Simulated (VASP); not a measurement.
# C (P1) in VASP: single point with r2SCAN

Aim: the single point of C with r2SCAN.

Program: VASP 6.6.1. These are calculated values, not measurements. Logs are shortened: lines on timing, memory, paths and dates and some standing lists are left out, and cuts for length are marked.

## (1) The cell of the first run

The typed cell holds 12 atoms: a = 2.539 Å, b = 2.420 Å, c = 12.822 Å, α = 92.08°, β = 92.39°, γ = 118.82°.

## (2) Single point, r2SCAN

Contents of POSCAR:

```
C
1.0
    2.5382439593      0.0596304689     -0.0527307410
   -1.2174804787      2.0912440095     -0.0456779159
   -0.2600823837     -0.4103079643     12.8132737975
C
12
Direct
    0.0725062951      0.2743189363      0.1885533779
    0.2222441071      0.1053599973      0.6870234750
    0.1109245109      0.2280211251      0.3129701311
    0.2610309587      0.0590135466      0.8114609331
    0.5051578590      0.8281765843      0.5208234590
    0.3446383527     -0.0015660311      0.0209414816
   -0.0108314325      0.3347796955      0.9790647052
    0.8276662855      0.5052197701      0.4791565790
    0.5446359660      0.7823291878      0.6453557243
    0.3948132776     -0.0492961349      0.1468186122
   -0.0611655246      0.3826069744      0.8531935404
    0.7883793443      0.5510363487      0.3546379809
```

Contents of INCAR.step1:

```
SYSTEM = C
ALGO = Normal ; EDIFF = 1E-4
ENCUT = 520 ; GGA = PE
ISMEAR = 0 ; LASPH = .TRUE.
LCHARG = .FALSE. ; LREAL = .FALSE.
LWAVE = .TRUE. ; NBANDS = 36
NELM = 80 ; PREC = Accurate
SIGMA = 0.05
```

Contents of INCAR.step2:

```
SYSTEM = C
ALGO = Normal ; EDIFF = 1E-6
ENCUT = 520 ; ISIF = 2
ISMEAR = 0 ; ISTART = 1
LASPH = .TRUE. ; LCHARG = .FALSE.
LMIXTAU = .TRUE. ; LREAL = .FALSE.
LWAVE = .FALSE. ; METAGGA = R2SCAN
NBANDS = 36 ; NELM = 80
PREC = Accurate ; SIGMA = 0.05
```

Contents of KPOINTS:

```
k-points
0
G
  12 12 2
  0 0 0
```

Potentials or basis: VASP PAW PBE potentials, release 64 (C).

Command:

```bash
> cat potpaw_PBE.64/C/POTCAR > POTCAR
> cp INCAR.step1 INCAR
> mpirun -np 1 vasp_std > vasp.out
> cp INCAR.step2 INCAR
> mpirun -np 1 vasp_std > vasp.out
```

OUTCAR:

```text
SYSTEM = C
   EDIFF = 1E-6
   ENCUT = 520
   ISIF = 2
   ISMEAR = 0
   ISTART = 1
   LASPH = .TRUE.
   LREAL = .FALSE.
   METAGGA = R2SCAN
   NELM = 80
   PREC = Accurate

 ion  position               nearest neighbor table
   1  0.073  0.274  0.189-  10 1.48  10 1.56  10 1.57   3 1.61
   2  0.222  0.105  0.687-   9 1.48   9 1.56   9 1.57   4 1.61
   3  0.111  0.228  0.313-  12 1.48  12 1.56  12 1.57   1 1.61
   4  0.261  0.059  0.811-  11 1.48  11 1.56  11 1.57   2 1.61
   5  0.505  0.828  0.521-   8 1.48   8 1.56   8 1.57   9 1.61
   6  0.345  0.998  0.021-   7 1.48   7 1.57   7 1.57  10 1.63
   7  0.989  0.335  0.979-   6 1.48   6 1.57   6 1.57  11 1.63
   8  0.828  0.505  0.479-   5 1.48   5 1.56   5 1.57  12 1.61
   9  0.545  0.782  0.645-   2 1.48   2 1.56   2 1.57   5 1.61
  10  0.395  0.951  0.147-   1 1.48   1 1.56   1 1.57   6 1.63
  11  0.939  0.383  0.853-   4 1.48   4 1.56   4 1.57   7 1.63
  12  0.788  0.551  0.355-   3 1.48   3 1.56   3 1.57   8 1.61

  LATTYP: Found a triclinic cell.
 ALAT       =     2.4202575680
 B/A-ratio  =     1.0436648445
 C/A-ratio  =     5.3557366869
 COS(alpha) =     0.0124467369
 COS(beta)  =     0.1508017404
 COS(gamma) =     0.4734657116

  Lattice vectors:

 A1 = (   1.2174804787,  -2.0912440095,   0.0456779159)
 A2 = (  -1.3207634806,  -2.1508744784,   0.0984086569)
 A3 = (   1.4775628624,  -1.6809360452, -12.7675958816)

Analysis of symmetry for initial positions (statically):
=====================================================================
 Subroutine PRICEL returns:
 Original cell was already a primitive cell.

 Routine SETGRP: Setting up the symmetry group for a
 triclinic supercell.

 Subroutine GETGRP returns: Found  1 space group operations
 (whereof  1 operations were pure point group operations)
 out of a pool of  2 trial point group operations.

The static configuration has the point symmetry C_1 .

Analysis of symmetry for dynamics (positions and initial velocities):
=====================================================================
 Subroutine PRICEL returns:
 Original cell was already a primitive cell.

 Routine SETGRP: Setting up the symmetry group for a
 triclinic supercell.

 Subroutine GETGRP returns: Found  1 space group operations
 (whereof  1 operations were pure point group operations)
 out of a pool of  2 trial point group operations.

The dynamic configuration has the point symmetry C_1 .

 Subroutine INISYM returns: Found  1 space group operations
 (whereof  1 operations are pure point group operations),
 and found     1 'primitive' translations

----------------------------------------------------------------------------------------

                                     Primitive cell

  volume of cell :      68.8423

  direct lattice vectors                    reciprocal lattice vectors
     2.538243959  0.059630469 -0.052730741     0.388960434  0.226776058  0.015156921
    -1.217480479  2.091244010 -0.045677916    -0.010784437  0.472231308  0.014902938
    -0.260082384 -0.410307964 12.813273798     0.001562252  0.002616709  0.078159570

  length of vectors
     2.539491823  2.420257568 12.822479514     0.450496762  0.472589473  0.078218963

  position of ions in fractional coordinates (direct lattice)
     0.072506295  0.274318936  0.188553378
     0.222244107  0.105359997  0.687023475
     0.110924511  0.228021125  0.312970131
     0.261030959  0.059013547  0.811460933
     0.505157859  0.828176584  0.520823459
     0.344638353  0.998433969  0.020941482
     0.989168568  0.334779696  0.979064705
     0.827666286  0.505219770  0.479156579
     0.544635966  0.782329188  0.645355724
     0.394813278  0.950703865  0.146818612
     0.938834475  0.382606974  0.853193540
     0.788379344  0.551036349  0.354637981

  ion indices of the primitive-cell ions
   primitive index   ion index
                 1           1
                 2           2
                 3           3
                 4           4
                 5           5
                 6           6
                 7           7
                 8           8
                 9           9
                10          10
                11          11
                12          12

----------------------------------------------------------------------------------------

 KPOINTS: k-points

Automatic generation of k-mesh.
 Grid dimensions read from file:
 generate k-points for:   12   12    2

 Generating k-lattice:

  Cartesian coordinates                     Fractional coordinates (reciprocal lattice)
     0.032413370  0.018898005  0.001263077     0.083333333 -0.000000000 -0.000000000
    -0.000898703  0.039352609  0.001241911    -0.000000000  0.083333333  0.000000000
     0.000781126  0.001308355  0.039079785     0.000000000  0.000000000  0.500000000

  Length of vectors
     0.037541397  0.039382456  0.039109482

  Shift w.r.t. Gamma in fractional coordinates (k-lattice)
     0.000000000  0.000000000  0.000000000

 Subroutine IBZKPT returns following result:
 ===========================================

 Found    148 irreducible k-points:

 Following reciprocal coordinates:
            Coordinates               Weight
  0.000000  0.000000  0.000000      1.000000
  0.083333 -0.000000  0.000000      2.000000
  0.166667  0.000000  0.000000      2.000000
  0.250000  0.000000 -0.000000      2.000000
  0.333333 -0.000000 -0.000000      2.000000
  0.416667  0.000000  0.000000      2.000000
[... 16 lines left out ...]
  0.250000  0.166667  0.000000      2.000000
  0.333333  0.166667  0.000000      2.000000
 [... further k-points ...]
   k-points           NKPTS =    148   k-points in BZ     NKDIM =    148   number of bands    NBANDS=     36
   number of dos      NEDOS =    301   number of ions     NIONS =     12
   total plane-waves  NPLWV =  34560
   dimension x,y,z NGX =    20 NGY =   18 NGZ =   96
   dimension x,y,z NGXF=    40 NGYF=   36 NGZF=  192
   ions per type =              12
   NGX,Y,Z   is equivalent  to a cutoff of  13.09, 12.36, 12.45 a.u.
   NGXF,Y,Z  is equivalent  to a cutoff of  26.19, 24.73, 24.89 a.u.
 SYSTEM =  C
   PREC   = accura    normal or accurate (medium, high low for compatibility)
   ISTART =      1    job   : 0-new  1-cont  2-samecut
   ICHARG =      0    charge: 1-file 2-atom 10-const
   ISPIN  =      1    spin polarized calculation?
   LNONCOLLINEAR =      F non collinear calculations
   LSORBIT =      F    spin-orbit coupling
   LASPH  =      T    aspherical Exc in radial PAW
   ENCUT  =  520.0 eV  38.22 Ry    6.18 a.u.   4.72  4.50 23.84*2*pi/ulx,y,z
   NELM   =     80;   NELMIN=  2; NELMDL=  0     # of ELM steps
   EDIFF  = 0.1E-05   stopping-criterion for ELM
   LREAL  =      F    real-space projection
   EDIFFG = 0.1E-04   stopping-criterion for IOM
   NSW    =      0    number of steps for IOM
   IBRION =     -1    ionic relax: 0-MD 1-quasi-New 2-CG
   NFREE  =      0    steps in history (QN), initial steepest desc. (CG)
   ISIF   =      2    stress and relaxation
   ISYM   =      2    0-nonsym 1-usesym 2-fastsym
   POTIM  = 0.5000    time-step for ionic-motion
   TEBEG  =    0.0;   TEEND  =   0.0 temperature during run
   PSTRESS=    0.0 pullay stress
   NELECT =      48.0000    total number of electrons
   NUPDOWN=      -1.0000    fix difference up-down
   EMIN   =  10.00;   EMAX   =-10.00  energy-range for DOS
   EFERMI =   0.00;   METHOD = LEGACY
   ISMEAR =     0;   SIGMA  =   0.05  broadening in eV -4-tet -1-fermi 0-gaus
   EFERMI_NEDOS =   21; number of points for ismear=-14 and -15
   IALGO  =     38    algorithm
   IMIX   =      4    mixing-type and parameters
     AMIX     =   0.40;   BMIX     =  1.00
     AMIX_MAG =   1.60;   BMIX_MAG =  1.00
  volume/ion in A,a.u.               =       5.74        38.71
  Fermi-wavevector in a.u.,A,eV,Ry     =   1.451677  2.743272 28.672466  2.107367
  Thomas-Fermi vector in A             =   2.569147
   LORBIT       =      0    0 simple, 1 ext, 2 COOP (PROOUT), +10 PAW based schemes
   METAGGA = R2SCAN    functional components
   LHFCALC =     F    Hartree Fock is set to
   AEXX    =    0.0000 exact exchange contribution
   IVDW    =     0    specifies the selected vdW correction
   LEPSILON=     F    determine dielectric tensor
   LRPA    =     F    only Hartree local field effects (RPA)
 non-spin polarized calculation
 Gauss-broadening in eV      SIGMA  =   0.05
  energy-cutoff  :      520.00
  volume of cell :       68.84
 maximum number of plane-waves:      1881
   NGX =  9   NGY =  9   NGZ = 47

 number of electron      48.0000000 magnetization

 Free energy of the ion-electron system (eV)
  ---------------------------------------------------
  ext. energy  EPLUGINS =         0.00000000
  ---------------------------------------------------
  free energy    TOTEN  =      -115.26395156 eV

  energy without entropy =     -115.26395156  energy(sigma->0) =     -115.26395156

 E-fermi :  10.8018     XC(G=0): -14.2044

 val. band max:       10.4838598794   @ k =   0.0000   0.0000   0.0000
 cond. band min:      12.2195225359   @ k =   0.0000   0.5000  -0.0000
 fundamental gap:      1.7356626565
 Fermi energy:        10.8017521914

 k-point     1 :       0.0000    0.0000    0.0000
  band No.  band energies     occupation
      1     -13.0067      2.00000
      2     -12.2792      2.00000
      3     -12.2423      2.00000
      4     -10.1242      2.00000
      5     -10.0999      2.00000
      6      -7.7687      2.00000
[... 28 lines left out ...]
     35      17.8141      0.00000
     36      18.7109      0.00000
[... 866 lines left out ...]
      6      -4.0685      2.00000
[... 28 lines left out ...]
     35      20.8511      0.00000
     36      21.0321      0.00000

 [... further k-points ...]

------------------------ aborting loop because EDIFF is reached ----------------------------------------

  FORCE on cell =-STRESS in cart. coord.  units (eV):
  Direction    XX          YY          ZZ          XY          YZ          ZX
  --------------------------------------------------------------------------------------
  -------------------------------------------------------------------------------------
  Total       -2.4961796     12.1209855    -12.3878851    -11.9562595     23.4916856    -14.0476138
  in kB      -58.0939492    282.0934437   -288.3050381   -278.2597535    546.7253896   -326.9321441
  external PRESSURE =     -21.4351812 kB  Pullay stress =       0.0000000 kB

 VOLUME and BASIS-vectors are now :
 -----------------------------------------------------------------------------
  energy-cutoff  :      520.00
  volume of cell :       68.84
      direct lattice vectors                 reciprocal lattice vectors
     2.538243959  0.059630469 -0.052730741     0.388960434  0.226776058  0.015156921
    -1.217480479  2.091244010 -0.045677916    -0.010784437  0.472231308  0.014902938
    -0.260082384 -0.410307964 12.813273798     0.001562252  0.002616709  0.078159570

 POSITION                                       TOTAL-FORCE (eV/Angst)
 -----------------------------------------------------------------------------------
     -0.19898      0.50063      2.39963        -0.023566      0.010407      0.018535
      0.25715     -0.04831      8.78649        -0.028238      0.011830      0.021959
     -0.07746      0.35505      3.99391         0.023729     -0.011978     -0.019156
      0.37967     -0.19397     10.38101         0.026197     -0.012502     -0.023631
      0.13847      1.54834      6.60899        -0.023493      0.010556      0.022276
     -0.34624      2.09993      0.20455        -0.000210      0.029227      0.022752
      1.84853      0.35737     12.47757        -0.004751     -0.027736     -0.020421
      1.36110      0.90929      6.07284         0.028745     -0.010864     -0.020290
      0.26210      1.40372      8.20467         0.030003     -0.011331     -0.022845
     -0.19352      1.95146      1.81698         0.021372     -0.013075     -0.023014
      1.69527      0.50604     10.86522        -0.029270      0.014356      0.023339
      1.23799      1.05385      4.47733        -0.020519      0.011110      0.020495
 -----------------------------------------------------------------------------------
    total drift:                                0.000028     -0.000061      0.000047

  FREE ENERGIE OF THE ION-ELECTRON SYSTEM (eV)
  ---------------------------------------------------
  free  energy   TOTEN  =      -115.2639515562 eV

  energy  without entropy=     -115.2639515562  energy(sigma->0) =     -115.26395156
```

It took 25 min on 1 thread of Intel Xeon 8259CL, shared host; peak memory 0.35 GiB.

Results:

| Property | Result |
| --- | --- |
| Free energy | -115.2640 eV |
| Pressure | -2.1 GPa |
| Largest force | 0.040 eV/Å |
| Band gap on the k mesh | 1.74 eV (least direct gap 3.59 eV) |

Forces on the atoms (eV/Å):
```
C   -0.024  0.010  0.019
C   -0.028  0.012  0.022
C    0.024 -0.012 -0.019
C    0.026 -0.013 -0.024
C   -0.023  0.011  0.022
C    0.000  0.029  0.023
C   -0.005 -0.028 -0.020
C    0.029 -0.011 -0.020
C    0.030 -0.011 -0.023
C    0.021 -0.013 -0.023
C   -0.029  0.014  0.023
C   -0.021  0.011  0.020
```

Stress tensor (GPa, compression positive):
```
 -5.81 -27.83 -32.69
-27.83  28.21  54.67
-32.69  54.67 -28.83
```

Caveat: the stress differs along the axes, from -29 to 28 GPa; the PAW data sets were made with another functional, which shifts forces and pressure a little.
